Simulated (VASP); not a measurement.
**HfB3N: single point with PBE**

The system is HfB3N.

```
Hf B N
1.0
     3.70615    0.00000    0.00000
    -1.85307    3.20962    0.00000
     0.00000    0.00000    4.25446
Hf B N
1 3 1
Direct
  0.00000 0.00000 0.50000
  0.50000 0.00000 0.00000
  0.00000 0.50000 0.00000
  0.50000 0.50000 0.00000
  0.00000 0.00000 0.00000
```

```json
{
 "Program": "VASP 6.6.1",
 "Task": "single point",
 "Functional": "PBE",
 "Potentials or basis": "VASP PAW PBE potentials, release 64 (Hf_pv, B, N)",
 "Cutoff": "600 eV",
 "k mesh": "15 × 15 × 12",
 "Occupations": "gaussian, width 0.1 eV",
 "Spin": "no spin polarisation"
}
```

- Pressure: -0.8 GPa
- Band gap on the k mesh: zero (bands 12 and 13 overlap by 2.86 eV)

Stress tensor (GPa, compression positive):
```
-0.62  0.00  0.00
 0.00 -0.62  0.00
 0.00  0.00 -1.19
```

Levels at points of the mesh, in eV from the Fermi level:
| k point | band 8 | band 9 | band 10 | band 11 | band 12 | band 13 | band 14 | band 15 | band 16 | band 17 |
| --- | --- | --- | --- | --- | --- | --- | --- | --- | --- | --- |
| (0.00, 0.00, 0.00) | -7.76 | -7.48 | -2.20 | -2.20 | -2.13 | -1.07 | 1.02 | 1.02 | 3.12 | 3.12 |
| (0.00, 0.00, 0.50) | -8.45 | -7.71 | -5.00 | -0.83 | -0.83 | -0.58 | -0.58 | 3.24 | 3.44 | 3.44 |

Run time: 2.7 min on 1 thread of Intel(R) Xeon(R) Platinum 8488C (Sapphire Rapids), on a shared host, peak memory 0.36 GiB.

Caveat: spin-orbit coupling is left out, which moves the levels of the heavy elements.
